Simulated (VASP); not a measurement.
A run of VASP 6.6.1:

INCAR

```
PREC = Accurate ; ENCUT = 1340
EDIFF = 1E-6 ; ISMEAR = -1
SIGMA = 0.02 ; LREAL = F
LASPH = T ; NELM = 120
ALGO = Normal ; ISIF = 2
LWAVE = F ; LCHARG = F
GGA = PE ; NBANDS = 28
GGA_COMPAT = F
```

The input KPOINTS:

```
regular mesh
0
Gamma
  6 6 6
```

Contents of POSCAR:

```
BaTiO3
1.0
    3.9323202718      0.0000000000      0.0000000000
    0.0000000000      3.9323202718      0.0000000000
    0.0000000000      0.0000000000      4.1792494854
Ba Ti O
1 1 3
Direct
    0.5000000000      0.5000000000      0.5884081269
    0.0000000000      0.0000000000      0.1073869397
    0.0000000000      0.5000000000      0.0613175715
    0.5000000000      0.0000000000      0.0613175715
    0.0000000000      0.0000000000      0.5415667804
```

Potentials or basis: VASP PAW PBE potentials, release 64 (Ba_sv, Ti_sv, O_h).

Run with:

```bash
$ cat potpaw_PBE.64/Ba_sv/POTCAR potpaw_PBE.64/Ti_sv/POTCAR potpaw_PBE.64/O_h/POTCAR > POTCAR
$ mpirun -np 1 vasp_std > vasp.out
```

Hardware: 1 thread of Intel(R) Xeon(R) Platinum 8259CL CPU @ 2.50GHz (Skylake/Cascade Lake) (shared host).

Q: Estimate the wall time of this run.

A: It took 5.8 min on 1 thread of Intel(R) Xeon(R) Platinum 8259CL CPU @ 2.50GHz (Skylake/Cascade Lake), with other jobs on the host, peak memory 0.54 GiB. Counts: scf iterations 17, k points 40.
